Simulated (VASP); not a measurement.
# La (Im-3m) in VASP: a series of runs, part 2 of 2

VASP 6.6.1. The steps go on from the part before.

### Step 4. Single point, RPBE (39.92 Å³/atom)

This run uses another cell than the first one, of 39.92 Å³/atom.

INCAR

```
SYSTEM = La
PREC     = Accurate       ! precision mode
ENCUT    = 520            ! plane-wave cutoff, eV
EDIFF    = 1E-7           ! SCF threshold, eV
ISMEAR   = -1             ! smearing method
SIGMA    = 0.1            ! smearing width, eV
LREAL    = .FALSE.        ! projectors in reciprocal space
LASPH    = .TRUE.         ! aspherical terms in the spheres
NELM     = 60             ! most SCF steps
ALGO     = Normal         ! electronic algorithm
ISIF     = 2              ! what is computed and relaxed
LWAVE    = .FALSE.        ! write WAVECAR
LCHARG   = .FALSE.        ! write CHGCAR
GGA      = RP             ! functional
NBANDS   = 12             ! bands
```

KPOINTS

```
regular mesh
0
G
  12 12 12
  0 0 0
```

POSCAR

```
La
1.0
   -2.1530490936      2.1530490936      2.1530490936
    2.1530490936     -2.1530490936      2.1530490936
    2.1530490936      2.1530490936     -2.1530490936
La
1
Direct
    0.0000000000      0.0000000000      0.0000000000
```

Potentials or basis: VASP PAW PBE potentials, release 64 (La).

Launch:

```bash
> cat potpaw_PBE.64/La/POTCAR > POTCAR
> mpirun -np 1 vasp_std > vasp.out
```

OUTCAR:

```text
SYSTEM = La
   PREC = Accurate
   ENCUT = 520
   EDIFF = 1E-7
   ISMEAR = -1
   LREAL = .FALSE.
   LASPH = .TRUE.
   NELM = 60
   ISIF = 2
   GGA = RP

 ion  position               nearest neighbor table
   1  0.000  0.000  0.000-

  LATTYP: Found a body centered cubic cell.
 ALAT       =     4.3060981872

  Lattice vectors:

 A1 = (  -2.1530490936,   2.1530490936,   2.1530490936)
 A2 = (   2.1530490936,  -2.1530490936,   2.1530490936)
 A3 = (   2.1530490936,   2.1530490936,  -2.1530490936)

Analysis of symmetry for initial positions (statically):
=====================================================================
 Subroutine PRICEL returns:
 Original cell was already a primitive cell.

 Routine SETGRP: Setting up the symmetry group for a
 body centered cubic supercell.

 Subroutine GETGRP returns: Found 48 space group operations
 (whereof 48 operations were pure point group operations)
 out of a pool of 48 trial point group operations.

The static configuration has the point symmetry O_h .

Analysis of symmetry for dynamics (positions and initial velocities):
=====================================================================
 Subroutine PRICEL returns:
 Original cell was already a primitive cell.

 Routine SETGRP: Setting up the symmetry group for a
 body centered cubic supercell.

 Subroutine GETGRP returns: Found 48 space group operations
 (whereof 48 operations were pure point group operations)
 out of a pool of 48 trial point group operations.

The dynamic configuration has the point symmetry O_h .

 Subroutine INISYM returns: Found 48 space group operations
 (whereof 48 operations are pure point group operations),
 and found     1 'primitive' translations

----------------------------------------------------------------------------------------

                                     Primitive cell

  volume of cell :      39.9229

  direct lattice vectors                    reciprocal lattice vectors
    -2.153049094  2.153049094  2.153049094     0.000000000  0.232228797  0.232228797
     2.153049094 -2.153049094  2.153049094     0.232228797  0.000000000  0.232228797
     2.153049094  2.153049094 -2.153049094     0.232228797  0.232228797  0.000000000

  length of vectors
     3.729190421  3.729190421  3.729190421     0.328421114  0.328421114  0.328421114

  position of ions in fractional coordinates (direct lattice)
     0.000000000  0.000000000  0.000000000

  ion indices of the primitive-cell ions
   primitive index   ion index
                 1           1

----------------------------------------------------------------------------------------

 KPOINTS: regular mesh

Automatic generation of k-mesh.
 Grid dimensions read from file:
 generate k-points for:   12   12   12

 Generating k-lattice:

  Cartesian coordinates                     Fractional coordinates (reciprocal lattice)
     0.000000000  0.019352400  0.019352400     0.083333333  0.000000000  0.000000000
     0.019352400  0.000000000  0.019352400     0.000000000  0.083333333  0.000000000
     0.019352400  0.019352400  0.000000000     0.000000000  0.000000000  0.083333333

  Length of vectors
     0.027368426  0.027368426  0.027368426

  Shift w.r.t. Gamma in fractional coordinates (k-lattice)
     0.000000000  0.000000000  0.000000000

 Subroutine IBZKPT returns following result:
 ===========================================

 Found     72 irreducible k-points:

 Following reciprocal coordinates:
            Coordinates               Weight
  0.000000  0.000000  0.000000      1.000000
  0.083333  0.000000  0.000000     12.000000
  0.166667  0.000000  0.000000     12.000000
  0.250000  0.000000  0.000000     12.000000
  0.333333  0.000000  0.000000     12.000000
  0.416667  0.000000  0.000000     12.000000
[... 16 lines left out ...]
  0.333333  0.083333  0.083333     24.000000
  0.416667  0.083333  0.083333     12.000000
 [... further k-points ...]
   k-points           NKPTS =     72   k-points in BZ     NKDIM =     72   number of bands    NBANDS=     12
   number of dos      NEDOS =    301   number of ions     NIONS =      1
   total plane-waves  NPLWV =  21952
   dimension x,y,z NGX =    28 NGY =   28 NGZ =   28
   dimension x,y,z NGXF=    56 NGYF=   56 NGZF=   56
   ions per type =               1
   NGX,Y,Z   is equivalent  to a cutoff of  12.48, 12.48, 12.48 a.u.
   NGXF,Y,Z  is equivalent  to a cutoff of  24.96, 24.96, 24.96 a.u.
 SYSTEM =  La
   PREC   = accura    normal or accurate (medium, high low for compatibility)
   ISTART =      0    job   : 0-new  1-cont  2-samecut
   ICHARG =      2    charge: 1-file 2-atom 10-const
   ISPIN  =      1    spin polarized calculation?
   LNONCOLLINEAR =      F non collinear calculations
   LSORBIT =      F    spin-orbit coupling
   LASPH  =      T    aspherical Exc in radial PAW
   ENCUT  =  520.0 eV  38.22 Ry    6.18 a.u.   6.93  6.93  6.93*2*pi/ulx,y,z
   NELM   =     60;   NELMIN=  2; NELMDL= -5     # of ELM steps
   EDIFF  = 0.1E-06   stopping-criterion for ELM
   LREAL  =      F    real-space projection
   EDIFFG = 0.1E-05   stopping-criterion for IOM
   NSW    =      0    number of steps for IOM
   IBRION =     -1    ionic relax: 0-MD 1-quasi-New 2-CG
   NFREE  =      0    steps in history (QN), initial steepest desc. (CG)
   ISIF   =      2    stress and relaxation
   ISYM   =      2    0-nonsym 1-usesym 2-fastsym
   POTIM  = 0.5000    time-step for ionic-motion
   TEBEG  =    0.0;   TEEND  =   0.0 temperature during run
   PSTRESS=    0.0 pullay stress
   NELECT =      11.0000    total number of electrons
   NUPDOWN=      -1.0000    fix difference up-down
   EMIN   =  10.00;   EMAX   =-10.00  energy-range for DOS
   EFERMI =   0.00;   METHOD = LEGACY
   ISMEAR =    -1;   SIGMA  =   0.10  broadening in eV -4-tet -1-fermi 0-gaus
   EFERMI_NEDOS =   21; number of points for ismear=-14 and -15
   IALGO  =     38    algorithm
   IMIX   =      4    mixing-type and parameters
     AMIX     =   0.40;   BMIX     =  1.00
     AMIX_MAG =   1.60;   BMIX_MAG =  1.00
  volume/ion in A,a.u.               =      39.92       269.41
  Fermi-wavevector in a.u.,A,eV,Ry     =   1.065283  2.013094 15.440280  1.134829
  Thomas-Fermi vector in A             =   2.200830
   LORBIT       =      0    0 simple, 1 ext, 2 COOP (PROOUT), +10 PAW based schemes
   GGA     = RP    functional components
   LHFCALC =     F    Hartree Fock is set to
   AEXX    =    0.0000 exact exchange contribution
   IVDW    =     0    specifies the selected vdW correction
   LEPSILON=     F    determine dielectric tensor
   LRPA    =     F    only Hartree local field effects (RPA)
 non-spin polarized calculation
  energy-cutoff  :      520.00
  volume of cell :       39.92
 maximum number of plane-waves:      1097
   NGX = 13   NGY = 13   NGZ = 13

 number of electron      10.9999999 magnetization

 Free energy of the ion-electron system (eV)
  ---------------------------------------------------
  ext. energy  EPLUGINS =         0.00000000
  ---------------------------------------------------
  free energy    TOTEN  =        -4.47399595 eV

  energy without entropy =       -4.38611306  energy(sigma->0) =       -4.43005451

 E-fermi :   7.3052     XC(G=0):  -9.1857

 val. band max:        7.2823921945   @ k =  -0.4167   0.5000   0.1667
 cond. band min:       7.3143638302   @ k =  -0.3333   0.3333   0.1667
 fundamental gap:      0.0319716356
 Fermi energy:         7.3051524361

 k-point     1 :       0.0000    0.0000    0.0000
  band No.  band energies     occupation
      1     -25.7304      2.00000
      2      -8.8560      2.00000
      3      -8.8560      2.00000
      4      -8.8560      2.00000
      5       4.0803      2.00000
      6       8.6930      0.00000
      7       8.6930      0.00000
      8       8.6930      0.00000
      9       8.7263      0.00000
     10       8.7263      0.00000
     11       8.7263      0.00000
     12       9.3235      0.00000
[... 331 lines left out ...]
 k-point    24 :       0.4167    0.0833    0.0833
  band No.  band energies     occupation
      1     -25.5721      2.00000
      2      -9.8886      2.00000
      3      -9.2603      2.00000
      4      -8.9457      2.00000
      5       5.9978      2.00000
      6       7.1465      1.66032
      7       8.6656      0.00000
      8       8.8103      0.00000
      9       8.9767      0.00000
     10       9.1697      0.00000
     11       9.2113      0.00000
     12       9.2707      0.00000

 [... further k-points ...]

------------------------ aborting loop because EDIFF is reached ----------------------------------------

  FORCE on cell =-STRESS in cart. coord.  units (eV):
  Direction    XX          YY          ZZ          XY          YZ          ZX
  --------------------------------------------------------------------------------------
  -------------------------------------------------------------------------------------
  Total        0.0008759      0.0008759      0.0008759     -0.0000000     -0.0000000     -0.0000000
  in kB        0.0351503      0.0351503      0.0351503     -0.0000000     -0.0000000     -0.0000000
  external PRESSURE =       0.0351503 kB  Pullay stress =       0.0000000 kB

 VOLUME and BASIS-vectors are now :
 -----------------------------------------------------------------------------
  energy-cutoff  :      520.00
  volume of cell :       39.92
      direct lattice vectors                 reciprocal lattice vectors
    -2.153049094  2.153049094  2.153049094     0.000000000  0.232228797  0.232228797
     2.153049094 -2.153049094  2.153049094     0.232228797  0.000000000  0.232228797
     2.153049094  2.153049094 -2.153049094     0.232228797  0.232228797  0.000000000

 POSITION                                       TOTAL-FORCE (eV/Angst)
 -----------------------------------------------------------------------------------
      0.00000      0.00000      0.00000        -0.000000      0.000000     -0.000000
 -----------------------------------------------------------------------------------
    total drift:                                0.000000     -0.000000     -0.000000

  FREE ENERGIE OF THE ION-ELECTRON SYSTEM (eV)
  ---------------------------------------------------
  free  energy   TOTEN  =        -4.4739959515 eV

  energy  without entropy=       -4.3861130587  energy(sigma->0) =       -4.43005451
```

Run time: 94 s. Hardware: 1 thread of Intel Xeon Platinum 8259CL at 2.50GHz (Skylake/Cascade Lake), shared host; peak memory 0.19 GiB.

Results:

```
Free energy            : -4.4740 eV
Pressure               : 0.0 GPa
Band gap on the k mesh : zero (an odd number of electrons rules out a gap without spin polarisation)
```

Caveat: the PAW data sets were made with another functional, which shifts forces and pressure a little; spin-orbit coupling is left out, which moves the levels of the heavy elements.

### Step 5. Single point, RPBE (41.52 Å³/atom)

This run uses another cell than the first one, of 41.52 Å³/atom.

INCAR

```
SYSTEM = La
PREC = Accurate ; ENCUT = 520
EDIFF = 1E-6 ; ISMEAR = -1
SIGMA = 0.1 ; LREAL = .FALSE.
LASPH = .TRUE. ; NELM = 60
ALGO = Normal ; ISIF = 2
LWAVE = .FALSE. ; LCHARG = .FALSE.
GGA = RP ; NBANDS = 12
```

KPOINTS

```
Automatic mesh
0
G
  12 12 12
  0 0 0
```

POSCAR

```
La
1.0
   -2.1813819361      2.1813819361      2.1813819361
    2.1813819361     -2.1813819361      2.1813819361
    2.1813819361      2.1813819361     -2.1813819361
La
1
Direct
    0.0000000000      0.0000000000      0.0000000000
```

Launch:

```bash
> cat potpaw_PBE.64/La/POTCAR > POTCAR
> mpirun -np 1 vasp_std > vasp.out
```

Wall time 73 s (1 thread of Intel Xeon Platinum 8259CL at 2.50GHz (Skylake/Cascade Lake), shared host); peak memory 0.19 GiB.

The run converged. Its results:

| Item | Value |
| --- | --- |
| Free energy | -4.4697 eV |
| Pressure | -0.9 GPa |
| Band gap on the k mesh | zero (an odd number of electrons rules out a gap without spin polarisation) |

Levels at points of the mesh, in eV from the Fermi level:
```
           k point  band 1  band 2  band 3  band 4  band 5  band 6  band 7  band 8  band 9  band 10
(0.00, 0.00, 0.00)  -33.11  -16.29  -16.29  -16.29   -3.24    1.32    1.32    1.32    1.38     1.38
(0.50, 0.00, 0.00)  -32.98  -17.27  -16.60  -16.30   -1.66   -0.10    1.32    1.32    1.58     1.77
(0.50, 0.50, 0.50)  -32.89  -16.96  -16.96  -16.96   -1.61   -1.61    1.43    1.54    1.54     1.54
```

Caveat: the PAW data sets were made with another functional, which shifts forces and pressure a little; spin-orbit coupling is left out, which moves the levels of the heavy elements.

### Step 6. Single point, RPBE (43.12 Å³/atom)

This run uses another cell than the first one, of 43.12 Å³/atom.

INCAR

```
PREC = Accurate
ENCUT = 520
EDIFF = 1E-7
ISMEAR = -1
SIGMA = 0.1
LREAL = F
LASPH = T
NELM = 80
ALGO = Normal
ISIF = 2
LWAVE = F
LCHARG = F
GGA = RP
NBANDS = 12
```

KPOINTS

```
Automatic mesh
0
Gamma
  12 12 12
```

POSCAR

```
La
1.0
   -2.2089972973      2.2089972973      2.2089972973
    2.2089972973     -2.2089972973      2.2089972973
    2.2089972973      2.2089972973     -2.2089972973
La
1
Direct
    0.0000000000      0.0000000000      0.0000000000
```

Potentials or basis: VASP PAW PBE potentials, release 64 (La).

Launch:

```bash
> cat potpaw_PBE.64/La/POTCAR > POTCAR
> mpirun -np 1 vasp_std > vasp.out
```

Run time: 71 s. Hardware: 1 thread of Intel Xeon Platinum 8259CL at 2.50GHz (Skylake/Cascade Lake), shared host; peak memory 0.19 GiB.

Results (log left out):

```yaml
Free_energy: -4.4570 eV
Pressure: -1.7 GPa
Band_gap_on_the_k_mesh: zero (an odd number of electrons rules out a gap without spin polarisation)
```

Levels at points of the mesh, in eV from the Fermi level:
```csv
k point,band 1,band 2,band 3,band 4,band 5,band 6,band 7,band 8,band 9,band 10
"(0.00, 0.00, 0.00)",-33.19,-16.41,-16.41,-16.41,-3.24,1.25,1.25,1.25,1.34,1.34
"(0.50, 0.00, 0.00)",-33.08,-17.29,-16.69,-16.42,-1.62,-0.08,1.23,1.25,1.49,1.66
"(0.50, 0.50, 0.50)",-32.99,-17.01,-17.01,-17.01,-1.52,-1.52,1.35,1.45,1.45,1.45
```

Caveat: the PAW data sets were made with another functional, which shifts forces and pressure a little; spin-orbit coupling is left out, which moves the levels of the heavy elements.

### Step 7. The runs side by side

| cell | gap on the mesh (eV) | pressure (GPa) |
| --- | --- | --- |
| a = 3.627 Å, angles 109.5°, 1 atom | none | 2.3 |
| a = 3.679 Å, angles 109.5°, 1 atom | none | 1.1 |
| a = 3.729 Å, angles 109.5°, 1 atom | none | 0.0 |
| a = 3.778 Å, angles 109.5°, 1 atom | none | -0.9 |
| a = 3.826 Å, angles 109.5°, 1 atom | none | -1.7 |

Alike in all rows: task single point; level RPBE; potentials or basis VASP PAW PBE potentials, release 64 (La); no spin polarisation; k mesh 12 × 12 × 12; cutoff (eV) 520; smearing fermi-dirac 0.1 eV.

Caveats: the PAW data sets were made with another functional, which shifts forces and pressure a little; spin-orbit coupling is left out, which moves the levels of the heavy elements.

Total energies depend on the potentials used, so only differences within one code and one set of settings carry meaning.

The gap in the log of VASP goes by the Fermi energy; the results here count the filled bands.